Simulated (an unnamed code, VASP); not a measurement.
## SiPb in VASP and in the unnamed code

```xyz
2
Lattice="-0.0314 3.1285 3.1285 3.1285 -0.0314 3.1285 3.1285 3.1285 -0.0314" Properties=species:S:1:pos:R:3 pbc="T T T"
Pb    0.0000    0.0000    0.0000
Si    1.5564    1.5564    1.5564
```

Change from the starting cell: equal xy, yz and zx shear strains of -1 %.

Alike in both runs: task electric field gradients; functional PBE; k mesh 9 × 9 × 9; occupations fermi-dirac, width 0.03 eV; no spin polarisation.

|  | VASP | unnamed code |
| --- | --- | --- |
| version | VASP 6.6.1 | unnamed code |
| potentials or method | VASP PAW PBE potentials, release 64 (Pb_d, Si), cutoff 400 eV | all-electron PAW with datasets made for the crystal, scalar-relativistic |

VASP gave:

- pressure (GPa): -0.1
- traceless stress, the component that is largest in VASP (GPa): 0.48
- rms of the force components (eV/Å): 0.073
- size of Vzz on the site where it differs most (V/Å²): 35.2

Q: Estimate the unnamed code's values.

A: Pressure (GPa): 0.0; traceless stress, the component that is largest in VASP (GPa): 0.48; rms of the force components (eV/Å): 0.074; size of Vzz on the site where it differs most (V/Å²): 34.3.

Atom by atom the forces differ by 0.001 eV/Å (rms over components). The unnamed code ran all-electron here, and VASP with PAW potentials.

Neither program's run includes spin-orbit coupling.

Cost of the runs:

- unnamed code: 4.7 s of wall time on 1 thread of an AMD EPYC 9R45 (Zen 5), started by `dft run input.yaml --threads 1 --pin off --max-ram 2048MiB --backend cpu --events-out ev --progress --plain --runs-dir out`.

Each time is that of a single run on a host shared with other jobs, which can slow it. A time includes anything else that the run computed. The unnamed code was a development build.
